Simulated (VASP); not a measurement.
# Ga2HS4 (P-3m1) in VASP: single point with r2SCAN

Aim: the single point of Ga2HS4 with r2SCAN.

Program: VASP 6.6.1. These are calculated values, not measurements. Logs are shortened: lines on timing, memory, paths and dates and some standing lists are left out, and cuts for length are marked.

### 1 The cell of the first run

Symmetry: P-3m1, No. 164, trigonal system. Conventional cell: a = 3.568 Å, b = 3.568 Å, c = 11.771 Å, α = 90.00°, β = 90.00°, γ = 120.00°. Within 3.1 Å of H (site symmetry -3m) lie 6 S at 2.34 Å. Within 2.9 Å of Ga (site symmetry 3m) lie 4 S at 2.20 to 2.31 Å. Within 3.1 Å of S (site symmetry 3m) lie 3 Ga at 2.31 Å. S (site symmetry 3m) has 1 Ga at 2.20 Å and 3 H at 2.34 Å within 2.9 Å.

### 2 Single point, r2SCAN

POSCAR reads:

```
Ga2HS4
1.0
    3.5677066378      0.0000002887      0.0000000000
   -1.7838535689      3.0897244373      0.0000000000
    0.0000000000      0.0000000000     11.7712790000
H Ga S
1 2 4
Direct
    0.0000000000      0.0000000000      0.5000000000
    0.3333333333      0.6666666667      0.2177424359
    0.6666666667      0.3333333333      0.7822575641
    0.3333333333      0.6666666667      0.8712553224
    0.6666666667      0.3333333333      0.1287446776
    0.3333333333      0.6666666667      0.4048275411
    0.6666666667      0.3333333333      0.5951724589
```

INCAR.step1 reads:

```
SYSTEM = Ga2HS4
PREC = Accurate ; ENCUT = 550
ISMEAR = -1 ; SIGMA = 0.027
LREAL = .False. ; LASPH = .True.
NELM = 120 ; NBANDS = 34
GGA = PE ; ALGO = Normal
EDIFF = 1E-5 ; LWAVE = .True.
LCHARG = .False. ; GGA_COMPAT = .False.
```

INCAR.step2 reads:

```
SYSTEM = Ga2HS4
PREC = Accurate ; ENCUT = 550
EDIFF = 1E-6 ; ISMEAR = -1
SIGMA = 0.027 ; LREAL = .False.
LASPH = .True. ; NELM = 120
ALGO = Normal ; ISIF = 2
LWAVE = .False. ; LCHARG = .False.
METAGGA = R2SCAN ; LMIXTAU = .True.
NBANDS = 34 ; ISTART = 1
GGA_COMPAT = .False.
```

KPOINTS reads:

```
Automatic mesh
0
Gamma
  6 6 2
  0 0 0
```

Potentials or basis: VASP PAW PBE potentials, release 64 (H, Ga_d, S).

Started as:

```bash
cat potpaw_PBE.64/H/POTCAR potpaw_PBE.64/Ga_d/POTCAR potpaw_PBE.64/S/POTCAR > POTCAR
cp INCAR.step1 INCAR
mpirun -np 1 vasp_std > vasp.out
cp INCAR.step2 INCAR
mpirun -np 1 vasp_std > vasp.out
```

OUTCAR:

```text
SYSTEM = Ga2HS4
   PREC = Accurate
   ENCUT = 550
   EDIFF = 1E-6
   ISMEAR = -1
   LREAL = .False.
   LASPH = .True.
   NELM = 120
   ISIF = 2
   METAGGA = R2SCAN
   ISTART = 1

 ion  position               nearest neighbor table
   1  0.000  0.000  0.500-
   2  0.333  0.667  0.218-   6 2.20   5 2.31   5 2.31   5 2.31
   3  0.667  0.333  0.782-   7 2.20   4 2.31   4 2.31   4 2.31
   4  0.333  0.667  0.871-   3 2.31   3 2.31   3 2.31
   5  0.667  0.333  0.129-   2 2.31   2 2.31   2 2.31
   6  0.333  0.667  0.405-   2 2.20
   7  0.667  0.333  0.595-   3 2.20

  LATTYP: Found a hexagonal cell.
 ALAT       =     3.5677066378
 C/A-ratio  =     3.2993965578

  Lattice vectors:

 A1 = (   3.5677066378,   0.0000002887,   0.0000000000)
 A2 = (  -1.7838535689,   3.0897244373,   0.0000000000)
 A3 = (   0.0000000000,   0.0000000000,  11.7712790000)

Analysis of symmetry for initial positions (statically):
=====================================================================
 Subroutine PRICEL returns:
 Original cell was already a primitive cell.

 Routine SETGRP: Setting up the symmetry group for a
 hexagonal supercell.

 Subroutine GETGRP returns: Found 12 space group operations
 (whereof 12 operations were pure point group operations)
 out of a pool of 24 trial point group operations.

The static configuration has the point symmetry D_3d.

Analysis of symmetry for dynamics (positions and initial velocities):
=====================================================================
 Subroutine PRICEL returns:
 Original cell was already a primitive cell.

 Routine SETGRP: Setting up the symmetry group for a
 hexagonal supercell.

 Subroutine GETGRP returns: Found 12 space group operations
 (whereof 12 operations were pure point group operations)
 out of a pool of 24 trial point group operations.

The dynamic configuration has the point symmetry D_3d.

 Subroutine INISYM returns: Found 12 space group operations
 (whereof 12 operations are pure point group operations),
 and found     1 'primitive' translations

----------------------------------------------------------------------------------------

                                     Primitive cell

  volume of cell :     129.7575

  direct lattice vectors                    reciprocal lattice vectors
     3.567706638  0.000000289  0.000000000     0.280292091  0.161826744  0.000000000
    -1.783853569  3.089724437  0.000000000    -0.000000026  0.323653443  0.000000000
     0.000000000  0.000000000 11.771279000     0.000000000  0.000000000  0.084952536

  length of vectors
     3.567706638  3.567706638 11.771279000     0.323653443  0.323653443  0.084952536

  position of ions in fractional coordinates (direct lattice)
     0.000000000  0.000000000  0.500000000
     0.333333333  0.666666667  0.217742436
     0.666666667  0.333333333  0.782257564
     0.333333333  0.666666667  0.871255322
     0.666666667  0.333333333  0.128744678
     0.333333333  0.666666667  0.404827541
     0.666666667  0.333333333  0.595172459

  ion indices of the primitive-cell ions
   primitive index   ion index
                 1           1
                 2           2
                 3           3
                 4           4
                 5           5
                 6           6
                 7           7

----------------------------------------------------------------------------------------

 KPOINTS: Automatic mesh

Automatic generation of k-mesh.
 Grid dimensions read from file:
 generate k-points for:    6    6    2

 Generating k-lattice:

  Cartesian coordinates                     Fractional coordinates (reciprocal lattice)
     0.046715348  0.026971124  0.000000000     0.166666667  0.000000000  0.000000000
    -0.000000004  0.053942241  0.000000000     0.000000000  0.166666667  0.000000000
     0.000000000  0.000000000  0.042476268     0.000000000  0.000000000  0.500000000

  Length of vectors
     0.053942241  0.053942241  0.042476268

  Shift w.r.t. Gamma in fractional coordinates (k-lattice)
     0.000000000  0.000000000  0.000000000

 Subroutine IBZKPT returns following result:
 ===========================================

 Found     14 irreducible k-points:

 Following reciprocal coordinates:
            Coordinates               Weight
  0.000000  0.000000  0.000000      1.000000
  0.166667  0.000000  0.000000      6.000000
  0.333333 -0.000000  0.000000      6.000000
  0.500000  0.000000  0.000000      3.000000
  0.166667  0.166667  0.000000      6.000000
  0.333333  0.166667  0.000000     12.000000
  0.333333  0.333333  0.000000      2.000000
  0.000000  0.000000  0.500000      1.000000
  0.166667  0.000000  0.500000      6.000000
  0.333333 -0.000000  0.500000      6.000000
  0.500000  0.000000  0.500000      3.000000
  0.166667  0.166667  0.500000      6.000000
  0.333333  0.166667  0.500000     12.000000
  0.333333  0.333333  0.500000      2.000000
   k-points           NKPTS =     14   k-points in BZ     NKDIM =     14   number of bands    NBANDS=     34
   number of dos      NEDOS =    301   number of ions     NIONS =      7
   total plane-waves  NPLWV =  70560
   dimension x,y,z NGX =    28 NGY =   28 NGZ =   90
   dimension x,y,z NGXF=    56 NGYF=   56 NGZF=  180
   ions per type =               1   2   4
   NGX,Y,Z   is equivalent  to a cutoff of  13.05, 13.05, 12.71 a.u.
   NGXF,Y,Z  is equivalent  to a cutoff of  26.09, 26.09, 25.42 a.u.
 SYSTEM =  Ga2HS4
   PREC   = accura    normal or accurate (medium, high low for compatibility)
   ISTART =      1    job   : 0-new  1-cont  2-samecut
   ICHARG =      0    charge: 1-file 2-atom 10-const
   ISPIN  =      1    spin polarized calculation?
   LNONCOLLINEAR =      F non collinear calculations
   LSORBIT =      F    spin-orbit coupling
   LASPH  =      T    aspherical Exc in radial PAW
   ENCUT  =  550.0 eV  40.42 Ry    6.36 a.u.   6.82  6.82 22.51*2*pi/ulx,y,z
   NELM   =    120;   NELMIN=  2; NELMDL=  0     # of ELM steps
   EDIFF  = 0.1E-05   stopping-criterion for ELM
   LREAL  =      F    real-space projection
   EDIFFG = 0.1E-04   stopping-criterion for IOM
   NSW    =      0    number of steps for IOM
   IBRION =     -1    ionic relax: 0-MD 1-quasi-New 2-CG
   NFREE  =      0    steps in history (QN), initial steepest desc. (CG)
   ISIF   =      2    stress and relaxation
   ISYM   =      2    0-nonsym 1-usesym 2-fastsym
   POTIM  = 0.5000    time-step for ionic-motion
   TEBEG  =    0.0;   TEEND  =   0.0 temperature during run
   PSTRESS=    0.0 pullay stress
   NELECT =      51.0000    total number of electrons
   NUPDOWN=      -1.0000    fix difference up-down
   EMIN   =  10.00;   EMAX   =-10.00  energy-range for DOS
   EFERMI =   0.00;   METHOD = LEGACY
   ISMEAR =    -1;   SIGMA  =   0.03  broadening in eV -4-tet -1-fermi 0-gaus
   EFERMI_NEDOS =   21; number of points for ismear=-14 and -15
   IALGO  =     38    algorithm
   IMIX   =      4    mixing-type and parameters
     AMIX     =   0.40;   BMIX     =  1.00
     AMIX_MAG =   1.60;   BMIX_MAG =  1.00
  volume/ion in A,a.u.               =      18.54       125.09
  Fermi-wavevector in a.u.,A,eV,Ry     =   1.199188  2.266137 19.565892  1.438052
  Thomas-Fermi vector in A             =   2.335058
   LORBIT       =      0    0 simple, 1 ext, 2 COOP (PROOUT), +10 PAW based schemes
   METAGGA = R2SCAN    functional components
   LHFCALC =     F    Hartree Fock is set to
   AEXX    =    0.0000 exact exchange contribution
   IVDW    =     0    specifies the selected vdW correction
   LEPSILON=     F    determine dielectric tensor
   LRPA    =     F    only Hartree local field effects (RPA)
 non-spin polarized calculation
  energy-cutoff  :      550.00
  volume of cell :      129.76
 maximum number of plane-waves:      3831
 NGX is ok and might be reduce to    28

 number of electron      51.0000005 magnetization

 Free energy of the ion-electron system (eV)
  ---------------------------------------------------
  ext. energy  EPLUGINS =         0.00000000
  ---------------------------------------------------
  free energy    TOTEN  =       -59.02344223 eV

  energy without entropy =      -59.01928627  energy(sigma->0) =      -59.02136425

 E-fermi :   3.4964     XC(G=0): -10.2471

 val. band max:        3.4597903195   @ k =   0.1667   0.1667   0.0000
 cond. band min:       3.7076319017   @ k =   0.5000   0.0000   0.5000
 fundamental gap:      0.2478415822
 Fermi energy:         3.4963514375

 k-point     1 :       0.0000    0.0000    0.0000
  band No.  band energies     occupation
      1     -11.9443      2.00000
      2     -11.9035      2.00000
      3     -11.7384      2.00000
      4     -11.7384      2.00000
      5     -11.7382      2.00000
      6     -11.7382      2.00000
[... 26 lines left out ...]
     33       9.4566      0.00000
     34       9.8093      0.00000

 k-point     2 :       0.1667    0.0000    0.0000
  band No.  band energies     occupation
      1     -11.9839      2.00000
      2     -11.9549      2.00000
      3     -11.8265      2.00000
      4     -11.7873      2.00000
      5     -11.7224      2.00000
      6     -11.7222      2.00000
[... 26 lines left out ...]
     33      10.1450      0.00000
     34      10.3102      0.00000

 k-point     3 :       0.3333   -0.0000    0.0000
  band No.  band energies     occupation
      1     -12.0698      2.00000
      2     -12.0525      2.00000
      3     -11.8125      2.00000
      4     -11.7902      2.00000
      5     -11.6951      2.00000
      6     -11.6947      2.00000
[... 26 lines left out ...]
     33      10.5846      0.00000
     34      10.8625      0.00000
[... 334 lines left out ...]
 k-point    13 :       0.3333    0.1667    0.5000
  band No.  band energies     occupation
      1     -12.0939      2.00000
      2     -12.0848      2.00000
      3     -11.7956      2.00000
      4     -11.7870      2.00000
      5     -11.6924      2.00000
      6     -11.6921      2.00000
[... 26 lines left out ...]
     33      10.0953      0.00000
     34      10.7667      0.00000

 k-point    14 :       0.3333    0.3333    0.5000
  band No.  band energies     occupation
      1     -12.0976      2.00000
      2     -12.0976      2.00000
      3     -11.7861      2.00000
      4     -11.7861      2.00000
      5     -11.6958      2.00000
      6     -11.6953      2.00000
[... 26 lines left out ...]
     33      10.5797      0.00000
     34      11.6700      0.00000

------------------------ aborting loop because EDIFF is reached ----------------------------------------

  FORCE on cell =-STRESS in cart. coord.  units (eV):
  Direction    XX          YY          ZZ          XY          YZ          ZX
  --------------------------------------------------------------------------------------
  -------------------------------------------------------------------------------------
  Total       -0.3846476     -0.3846476      1.9233258     -0.0000000     -0.0000000     -0.0000000
  in kB       -4.7494250     -4.7494250     23.7482104     -0.0000000     -0.0000000     -0.0000000
  external PRESSURE =       4.7497868 kB  Pullay stress =       0.0000000 kB

 VOLUME and BASIS-vectors are now :
 -----------------------------------------------------------------------------
  energy-cutoff  :      550.00
  volume of cell :      129.76
      direct lattice vectors                 reciprocal lattice vectors
     3.567706638  0.000000289  0.000000000     0.280292091  0.161826744  0.000000000
    -1.783853569  3.089724437  0.000000000    -0.000000026  0.323653443  0.000000000
     0.000000000  0.000000000 11.771279000     0.000000000  0.000000000  0.084952536

 POSITION                                       TOTAL-FORCE (eV/Angst)
 -----------------------------------------------------------------------------------
      0.00000      0.00000      5.88564        -0.000000      0.000000      0.000000
     -0.00000      2.05982      2.56311        -0.000000      0.000000      0.023992
      1.78385      1.02991      9.20817         0.000000     -0.000000     -0.023992
     -0.00000      2.05982     10.25579        -0.000000      0.000000      0.019750
      1.78385      1.02991      1.51549         0.000000     -0.000000     -0.019750
     -0.00000      2.05982      4.76534        -0.000000      0.000000     -0.001509
      1.78385      1.02991      7.00594         0.000000      0.000000      0.001509
 -----------------------------------------------------------------------------------
    total drift:                                0.000000      0.000000      0.000000

  FREE ENERGIE OF THE ION-ELECTRON SYSTEM (eV)
  ---------------------------------------------------
  free  energy   TOTEN  =       -59.0234422308 eV

  energy  without entropy=      -59.0192862741  energy(sigma->0) =      -59.02136425
```

Wall time 7.2 min (1 thread of Intel Xeon (Emerald Rapids), shared host); peak memory 0.31 GiB.

Results:

```
Free energy            : -59.0234 eV
Pressure               : 0.5 GPa
Largest force          : 0.024 eV/Å
Band gap on the k mesh : zero (an odd number of electrons rules out a gap without spin polarisation)
```

Forces in eV/Å, atoms in the order of the input:
```
H    0.000  0.000  0.000
Ga   0.000  0.000  0.024
Ga   0.000  0.000 -0.024
S    0.000  0.000  0.020
S    0.000  0.000 -0.020
S    0.000  0.000 -0.002
S    0.000  0.000  0.002
```

Caveat: the PAW data sets were made with another functional, which shifts forces and pressure a little; an odd number of electrons without spin polarisation forces a metal; a magnetic or distorted state may lie lower.

The gap in the log of VASP goes by the Fermi energy; the results here count the filled bands.